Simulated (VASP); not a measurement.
Crystal: Nd3BeCl.

```
Nd Be Cl
1.0
     5.65915    0.00000    0.00000
     0.00000    5.65915    0.00000
     0.00000    0.00000    5.44026
Nd Be Cl
3 1 1
Direct
  0.50000 0.00000 0.50000
  0.00000 0.50000 0.50000
  0.50000 0.50000 0.00000
  0.50000 0.50000 0.50000
  0.00000 0.00000 0.50000
```

The cell was built from a structure type or drawn by symmetry, and may not be a known phase.

* Program: VASP 6.6.1
* Task: relaxation of cell and atoms
* Functional: PBE
* Potentials or basis: VASP PAW PBE potentials, release 64 (Nd_3, Be, Cl), 4f in core
* Cutoff: 600 eV
* k mesh: 4 × 4 × 4
* Occupations: gaussian, width 0.1 eV
* Spin: no spin polarisation

At the start: pressure 0.5 GPa; volume 34.85 Å³/atom.

Task: Where does the relaxation end?

Result: Over 4 steps the energy falls by 2.2 meV/atom and the volume is 35.48 Å³/atom (+1.8 %); space group P4/mmm (No. 123, to 0.1 Å) before and after.

The path:
```csv
step,energy change (eV),largest force (eV/Å),pressure (GPa),volume (Å³)
1,0.0000,0.0000,0.50,174.23
2,-0.0099,0.0000,0.02,177.00
3,-0.0105,0.0000,-0.13,177.92
4,-0.0110,0.0000,0.02,177.38
```

Final structure:
```yaml
crystal:
  lattice:
    - [5.65959, 0.00000, 0.00000]
    - [0.00000, 5.65959, 0.00000]
    - [0.00000, 0.00000, 5.53788]
  atoms:
    - { symbol: Nd, position: [0.50000, 0.00000, 0.50000] }
    - { symbol: Nd, position: [0.00000, 0.50000, 0.50000] }
    - { symbol: Nd, position: [0.50000, 0.50000, 0.00000] }
    - { symbol: Be, position: [0.50000, 0.50000, 0.50000] }
    - { symbol: Cl, position: [0.00000, 0.00000, 0.50000] }
```

Caveat: the run has no spin polarisation.

Timing: the PBE cell relaxation behind this (5 atoms in its input) took 2.3 min of wall time on one MPI rank of Intel Xeon 6975P-C (Granite Rapids). The command was `mpirun -np 1 vasp_std > vasp.out`. The host was shared, so the time is rough.
